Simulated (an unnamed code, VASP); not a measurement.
**One calculation of SnO2, two programs**

```
CELL_PARAMETERS angstrom
-2.00550 2.00550 5.12274
2.00550 -2.00550 5.12274
2.00550 2.00550 -5.12274
ATOMIC_POSITIONS crystal
Sn 0.75000 0.25000 0.50000
Sn 0.00000 0.00000 0.00000
O 0.85369 0.85369 0.00000
O 0.95292 0.45292 0.50000
O 0.20292 0.20292 0.00000
O 0.54708 0.04708 0.50000
```

Alike in both runs: task single point; functional PBEsol; k mesh 10 × 10 × 10; occupations gaussian, width 0.05 eV; no spin polarisation.

|  | VASP | unnamed code |
| --- | --- | --- |
| version | VASP 6.6.1 | unnamed code |
| potentials or method | VASP PAW PBE potentials, release 64 (Sn_d, O) | scalar-relativistic, plane waves, PAW |
| plane-wave cutoff (eV) | 520 | 420 |
| valence electrons in the cell | 52 | 52 |

|  | VASP | unnamed code | unnamed code less VASP |
| --- | --- | --- | --- |
| gap on the k mesh at the Fermi level (eV) | 0.98 | 0.99 | +0.012 |
| least direct gap on the mesh (eV) | 1.38 | 1.39 | +0.012 |
| rms of the force components (eV/Å) | 10.035 | 10.676 | +0.6413 |

VASP's potentials were made for PBE, not for PBEsol, and the unnamed code warns of the same on its side. Atom by atom the forces differ by 0.648 eV/Å (rms over components).

Run times:

- unnamed code: 48 s of wall time on 2 threads of an Arm Neoverse N1, started by `dft run input.yaml --threads 2 --pin off --max-ram 4096MiB --backend cpu --events-out ev --progress --plain --runs-dir out`.

Each run was timed once on a host shared with other jobs, which can slow it. A run may also have computed things that aren't shown. The unnamed code was a development build. These times show the scale of the cost.
